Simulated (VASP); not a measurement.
# BAs in VASP: a series of runs

The runs below take BAs through single point, with PBE.

Program: VASP 6.6.1. These are calculated values, not measurements. Logs are shortened: lines on timing, memory, paths and dates and some standing lists are left out, and cuts for length are marked.

### 1 The cell of the first run

The typed cell holds 16 atoms: a = 6.607 Å, b = 6.607 Å, c = 6.607 Å, α = 60.00°, β = 60.00°, γ = 60.00°.

### 2 Single point, PBE

File INCAR:

```
  ALGO = Normal
  EDIFF = 1E-6
  ENCUT = 420
  GGA = PE
  GGA_COMPAT = F
  ISIF = 2
  ISMEAR = -1
  ISYM = -1
  LASPH = T
  LCHARG = F
  LREAL = Auto
  LWAVE = F
  NBANDS = 46
  NELM = 120
  PREC = Accurate
  SIGMA = 0.02
```

File KPOINTS:

```
explicit points
4
Reciprocal
  0.25000000   0.25000000   0.25000000 2
  0.25000000   0.25000000   0.75000000 2
  0.25000000   0.75000000   0.25000000 2
  0.25000000   0.75000000   0.75000000 2
```

File POSCAR:

```
BAs
1.0
    4.6717450000      0.0000000000      4.6717450000
    4.6717450000      4.6717450000      0.0000000000
    0.0000000000      4.6717450000      4.6717450000
B As
8 8
Direct
   -0.0112394833      0.0064920067      0.0050443678
   -0.0100301921      0.5137492522      0.0044305714
    0.4863915946      0.0072999489     -0.0023641059
    0.4906784296      0.5012267365     -0.0000189437
   -0.0215505127      0.0116118281      0.5050390165
   -0.0110049885      0.5071455099      0.5118463229
    0.4839720490      0.0130064890      0.4831879737
    0.4931945130      0.4991124302      0.5041775611
    0.3636786682      0.3737935183      0.3788098451
    0.3564390822      0.8770616761      0.3742992180
    0.8608724363      0.3866614081      0.3871143438
    0.8654756413      0.8816421915      0.3731043753
    0.3614514491      0.3789055267      0.8759003327
    0.3713310551      0.8815031642      0.8690844642
    0.8681130926      0.3717979042      0.8872676056
    0.8626215686      0.8839940964      0.8809102380
```

Potentials or basis: VASP PAW PBE potentials, release 64 (B, As).

Command:

```sh
$ cat potpaw_PBE.64/B/POTCAR potpaw_PBE.64/As/POTCAR > POTCAR
$ mpirun -np 1 vasp_std > vasp.out
```

OUTCAR:

```text
EDIFF = 1E-6
   ENCUT = 420
   GGA = PE
   ISIF = 2
   ISMEAR = -1
   ISYM = -1
   LASPH = T
   LREAL = Auto
   NELM = 120
   PREC = Accurate

 ion  position               nearest neighbor table
   1  0.989  0.006  0.005-  15 1.97  12 1.99  16 2.01  14 2.06
   2  0.990  0.514  0.004-  16 2.00  13 2.01  15 2.06  11 2.06
   3  0.486  0.007  0.998-  14 1.99  13 2.00  16 2.03  10 2.03
   4  0.491  0.501  1.000-  13 2.03  15 2.04   9 2.04  14 2.05
   5  0.978  0.012  0.505-  12 2.02  11 2.02  16 2.03  10 2.04
   6  0.989  0.507  0.512-  11 2.01  12 2.02   9 2.02  15 2.03
[... 8 lines left out ...]
  15  0.868  0.372  0.887-   1 1.97   6 2.03   4 2.04   2 2.06
  16  0.863  0.884  0.881-   2 2.00   1 2.01   5 2.03   3 2.03

IMPORTANT INFORMATION: All symmetrisations will be switched off!
NOSYMM: (Re-)initialisation of all symmetry stuff for point group C_1.

----------------------------------------------------------------------------------------

                                     Primitive cell

  volume of cell :     203.9236

  direct lattice vectors                    reciprocal lattice vectors
     4.671745000  0.000000000  4.671745000     0.107026389 -0.107026389  0.107026389
     4.671745000  4.671745000  0.000000000     0.107026389  0.107026389 -0.107026389
     0.000000000  4.671745000  4.671745000    -0.107026389  0.107026389  0.107026389

  length of vectors
     6.606845139  6.606845139  6.606845139     0.185375144  0.185375144  0.185375144

  position of ions in fractional coordinates (direct lattice)
     0.988760517  0.006492007  0.005044368
     0.989969808  0.513749252  0.004430571
     0.486391595  0.007299949  0.997635894
     0.490678430  0.501226737  0.999981056
     0.978449487  0.011611828  0.505039016
     0.988995012  0.507145510  0.511846323
[... 8 lines left out ...]
     0.868113093  0.371797904  0.887267606
     0.862621569  0.883994096  0.880910238

  ion indices of the primitive-cell ions
   primitive index   ion index
                 1           1
                 2           2
                 3           3
                 4           4
                 5           5
                 6           6
[... 8 lines left out ...]
                15          15
                16          16

----------------------------------------------------------------------------------------

 KPOINTS: explicit points

Read explicit list of k-points.

 Found      4 k-points:

 Following reciprocal coordinates:
            Coordinates               Weight
  0.250000  0.250000  0.250000      0.250000
  0.250000  0.250000  0.750000      0.250000
  0.250000  0.750000  0.250000      0.250000
  0.250000  0.750000  0.750000      0.250000
   k-points           NKPTS =      4   k-points in BZ     NKDIM =      4   number of bands    NBANDS=     46
   number of dos      NEDOS =    301   number of ions     NIONS =     16
   total plane-waves  NPLWV = 110592
   dimension x,y,z NGX =    48 NGY =   48 NGZ =   48
   dimension x,y,z NGXF=    96 NGYF=   96 NGZF=   96
   ions per type =               8   8
   NGX,Y,Z   is equivalent  to a cutoff of  12.08, 12.08, 12.08 a.u.
   NGXF,Y,Z  is equivalent  to a cutoff of  24.16, 24.16, 24.16 a.u.
 SYSTEM =  unknown system
   PREC   = accura    normal or accurate (medium, high low for compatibility)
   ISTART =      0    job   : 0-new  1-cont  2-samecut
   ICHARG =      2    charge: 1-file 2-atom 10-const
   ISPIN  =      1    spin polarized calculation?
   LNONCOLLINEAR =      F non collinear calculations
   LSORBIT =      F    spin-orbit coupling
   LASPH  =      T    aspherical Exc in radial PAW
   ENCUT  =  420.0 eV  30.87 Ry    5.56 a.u.  11.04 11.04 11.04*2*pi/ulx,y,z
   NELM   =    120;   NELMIN=  2; NELMDL= -5     # of ELM steps
   EDIFF  = 0.1E-05   stopping-criterion for ELM
   LREAL  =      T    real-space projection
   EDIFFG = 0.1E-04   stopping-criterion for IOM
   NSW    =      0    number of steps for IOM
   IBRION =     -1    ionic relax: 0-MD 1-quasi-New 2-CG
   NFREE  =      0    steps in history (QN), initial steepest desc. (CG)
   ISIF   =      2    stress and relaxation
   ISYM   =     -1    0-nonsym 1-usesym 2-fastsym
   POTIM  = 0.5000    time-step for ionic-motion
   TEBEG  =    0.0;   TEEND  =   0.0 temperature during run
   PSTRESS=    0.0 pullay stress
   NELECT =      64.0000    total number of electrons
   NUPDOWN=      -1.0000    fix difference up-down
   EMIN   =  10.00;   EMAX   =-10.00  energy-range for DOS
   EFERMI =   0.00;   METHOD = LEGACY
   ISMEAR =    -1;   SIGMA  =   0.02  broadening in eV -4-tet -1-fermi 0-gaus
   EFERMI_NEDOS =   21; number of points for ismear=-14 and -15
   IALGO  =     38    algorithm
   IMIX   =      4    mixing-type and parameters
     AMIX     =   0.40;   BMIX     =  1.00
     AMIX_MAG =   1.60;   BMIX_MAG =  1.00
  volume/ion in A,a.u.               =      12.75        86.01
  Fermi-wavevector in a.u.,A,eV,Ry     =   1.112532  2.102380 16.840293  1.237727
  Thomas-Fermi vector in A             =   2.249107
   LORBIT       =      0    0 simple, 1 ext, 2 COOP (PROOUT), +10 PAW based schemes
   GGA     = PE    functional components
   LHFCALC =     F    Hartree Fock is set to
   AEXX    =    0.0000 exact exchange contribution
   IVDW    =     0    specifies the selected vdW correction
   LEPSILON=     F    determine dielectric tensor
   LRPA    =     F    only Hartree local field effects (RPA)
 non-spin polarized calculation
  energy-cutoff  :      420.00
  volume of cell :      203.92
 maximum number of plane-waves:      4001
 NGX is ok and might be reduce to    48
   NGX = 23   NGY = 23   NGZ = 23

 number of electron      64.0000000 magnetization

 Free energy of the ion-electron system (eV)
  ---------------------------------------------------
  ext. energy  EPLUGINS =         0.00000000
  ---------------------------------------------------
  free energy    TOTEN  =       -90.20221307 eV

  energy without entropy =      -90.20221307  energy(sigma->0) =      -90.20221307

 E-fermi :   6.9659     XC(G=0): -10.8777

 val. band max:        6.5137698058   @ k =   0.2500   0.2500   0.2500
 cond. band min:       8.3811620050   @ k =   0.2500   0.2500   0.2500
 fundamental gap:      1.8673921992
 Fermi energy:         6.9658609357

 k-point     1 :       0.2500    0.2500    0.2500
  band No.  band energies     occupation
      1      -8.8804      2.00000
      2      -6.8953      2.00000
      3      -5.9923      2.00000
      4      -5.9357      2.00000
      5      -5.8860      2.00000
      6      -5.0803      2.00000
[... 36 lines left out ...]
     43      10.5258      0.00000
     44      10.8047      0.00000

 k-point     2 :       0.2500    0.2500    0.7500
  band No.  band energies     occupation
      1      -8.1671      2.00000
      2      -7.4929      2.00000
      3      -6.7955      2.00000
      4      -6.2542      2.00000
      5      -6.1770      2.00000
      6      -5.3667      2.00000
[... 36 lines left out ...]
     43      12.0578      0.00000
     44      12.1602      0.00000

 k-point     3 :       0.2500    0.7500    0.2500
  band No.  band energies     occupation
      1      -8.1680      2.00000
      2      -7.4813      2.00000
      3      -6.7949      2.00000
      4      -6.2572      2.00000
      5      -6.2065      2.00000
      6      -5.3455      2.00000
[... 36 lines left out ...]
     43      12.0277      0.00000
     44      12.1366      0.00000

 k-point     4 :       0.2500    0.7500    0.7500
  band No.  band energies     occupation
      1      -8.1695      2.00000
      2      -7.4891      2.00000
      3      -6.7928      2.00000
      4      -6.2367      2.00000
      5      -6.2019      2.00000
      6      -5.3642      2.00000
[... 36 lines left out ...]
     43      12.0279      0.00000
     44      12.1562      0.00000
 [bands above 44 left out]

------------------------ aborting loop because EDIFF is reached ----------------------------------------

  FORCE on cell =-STRESS in cart. coord.  units (eV):
  Direction    XX          YY          ZZ          XY          YZ          ZX
  --------------------------------------------------------------------------------------
  -------------------------------------------------------------------------------------
  Total       18.9349937     18.8233623     18.6440787     -0.7427096     -2.8342037     -2.6462143
  in kB      148.7676021    147.8905414    146.4819543     -5.8352868    -22.2676435    -20.7906565
  external PRESSURE =     147.7133659 kB  Pullay stress =       0.0000000 kB

 VOLUME and BASIS-vectors are now :
 -----------------------------------------------------------------------------
  energy-cutoff  :      420.00
  volume of cell :      203.92
      direct lattice vectors                 reciprocal lattice vectors
     4.671745000  0.000000000  4.671745000     0.107026389 -0.107026389  0.107026389
     4.671745000  4.671745000  0.000000000     0.107026389  0.107026389 -0.107026389
     0.000000000  4.671745000  4.671745000    -0.107026389  0.107026389  0.107026389

 POSITION                                       TOTAL-FORCE (eV/Angst)
 -----------------------------------------------------------------------------------
      4.64957      0.05389      4.64280         0.359857     -0.882672      0.557663
      7.02499      2.42080      4.64558        -0.888039     -0.092633      0.166138
      2.30640      4.69480      6.93300        -0.089755      0.111373      0.469866
      4.63393      7.01326      6.96398         0.210150      0.327308      0.113184
      4.62531      2.41366      6.93048         0.228734     -0.191679      0.319702
      6.98959      4.76047      7.01155        -0.062598     -0.147305      0.040215
[... 8 lines left out ...]
      5.79255      5.88203      8.20069         0.628919      0.870398     -0.757685
      8.15974      8.24518      8.14534        -0.035710     -0.181562     -0.499048
 -----------------------------------------------------------------------------------
    total drift:                               -0.001686      0.003765      0.012441

  FREE ENERGIE OF THE ION-ELECTRON SYSTEM (eV)
  ---------------------------------------------------
  free  energy   TOTEN  =       -90.2022130668 eV

  energy  without entropy=      -90.2022130668  energy(sigma->0) =      -90.20221307
```

Run time: 43 s. Hardware: 1 thread of Intel Xeon 6975P-C (Granite Rapids), shared host; peak memory 0.3 GiB.

What came out:

| Item | Value |
| --- | --- |
| Free energy | -90.2022 eV |
| Pressure | 14.8 GPa |
| Largest force | 1.793 eV/Å |
| Band gap on the k mesh | 1.87 eV |

Forces on the atoms (eV/Å):
```
B    0.360 -0.883  0.558
B   -0.888 -0.093  0.166
B   -0.090  0.111  0.470
B    0.210  0.327  0.113
B    0.229 -0.192  0.320
B   -0.063 -0.147  0.040
B   -0.705 -0.197  1.637
B   -0.189  0.268 -0.776
As   1.039  0.498 -0.725
As   0.050  0.067 -0.011
As   0.309 -0.949 -0.183
As  -0.576  0.711  0.011
As   0.321  0.331  0.268
As  -0.601 -0.541 -0.631
As   0.629  0.870 -0.758
As  -0.036 -0.182 -0.499
```

Stress tensor (GPa, compression positive):
```
14.88 -0.58 -2.08
-0.58 14.79 -2.23
-2.08 -2.23 14.65
```

Caveat: the cell stands under pressure; the atoms stand as in a frame of molecular dynamics; a shifted mesh leaves out Γ, where band edges can lie; forces of over 1 eV/Å act on the atoms, so gaps and moduli don't describe the material at rest. A k mesh can miss the band edges.

### 3 Single point, PBE

File INCAR:

```
PREC = Accurate
ENCUT = 420
EDIFF = 1E-6
ISMEAR = -1
SIGMA = 0.02
LREAL = Auto
LASPH = T
NELM = 120
ALGO = Normal
ISIF = 2
LWAVE = F
LCHARG = F
GGA = PE
NBANDS = 46
GGA_COMPAT = F
ISYM = -1
```

KPOINTS is that of step 2.

File POSCAR:

```
BAs
1.0
    4.6746960000      0.0000000000      4.6746960000
    4.6746960000      4.6746960000      0.0000000000
    0.0000000000      4.6746960000      4.6746960000
B As
8 8
Direct
   -0.0130837385      0.0095519580      0.0035984158
   -0.0041496816      0.5091352464     -0.0032724053
    0.4878191010      0.0014858720      0.0053055856
    0.4917344358      0.5080484378      0.0043735464
   -0.0070287993      0.0082288773      0.4998989239
   -0.0022470980      0.4987454799      0.4985811912
    0.4915379524      0.0166302793      0.4941856112
    0.4918840712      0.4979659640      0.5176363340
    0.3672670907      0.3841330003      0.3775090402
    0.3649057607      0.8793764343      0.3840941743
    0.8625816524      0.3828706722      0.3742162057
    0.8737913653      0.8782502648      0.3798629900
    0.3693064747      0.3753447283      0.8929018058
    0.3660146029      0.8815182848      0.8705922267
    0.8665779550      0.3788534057      0.8791620888
    0.8620313492      0.8783419285      0.8753321072
```

Potentials or basis: VASP PAW PBE potentials, release 64 (B, As).

Command:

```sh
$ cat potpaw_PBE.64/B/POTCAR potpaw_PBE.64/As/POTCAR > POTCAR
$ mpirun -np 1 vasp_std > vasp.out
```

Wall time 45 s (1 thread of Intel Xeon 6975P-C (Granite Rapids), shared host); peak memory 0.3 GiB.

It converged, with:

```yaml
Free_energy: -90.3024 eV
Pressure: 14.3 GPa
Largest_force: 1.175 eV/Å
Band_gap_on_the_k_mesh: 1.91 eV
```

Forces on the atoms (eV/Å):
```
B   -0.348 -0.688  0.281
B   -0.627  0.048  0.177
B   -0.173  0.075  0.266
B    0.410  0.163  0.283
B   -0.071  0.304  0.162
B   -0.196  0.823 -0.203
B   -0.315 -0.504  0.889
B    0.234  0.211 -0.654
As   0.250  0.275  0.212
As   0.100 -0.622  0.089
As   0.299 -0.067  0.374
As  -0.561 -0.344 -0.858
As  -0.287 -0.761 -0.848
As   0.059  0.629 -0.186
As   0.513 -0.202 -0.247
As   0.713  0.660  0.262
```

Stress tensor (GPa, compression positive):
```
14.38 -1.12 -1.46
-1.12 14.32 -2.21
-1.46 -2.21 14.27
```

Levels at points of the mesh, in eV from the valence-band top:
| k point | band 29 | band 30 | band 31 | band 32 | band 33 | band 34 | band 35 | band 36 |
| --- | --- | --- | --- | --- | --- | --- | --- | --- |
| (0.25, 0.25, 0.25) | -1.37 | -1.27 | -0.11 | 0.00 | 1.91 | 1.96 | 2.04 | 3.33 |

Caveat: the cell stands under pressure; the atoms stand as in a frame of molecular dynamics; a shifted mesh leaves out Γ, where band edges can lie; forces of over 1 eV/Å act on the atoms, so gaps and moduli don't describe the material at rest. A k mesh can miss the band edges.

(Continued in part 2 of 2.)
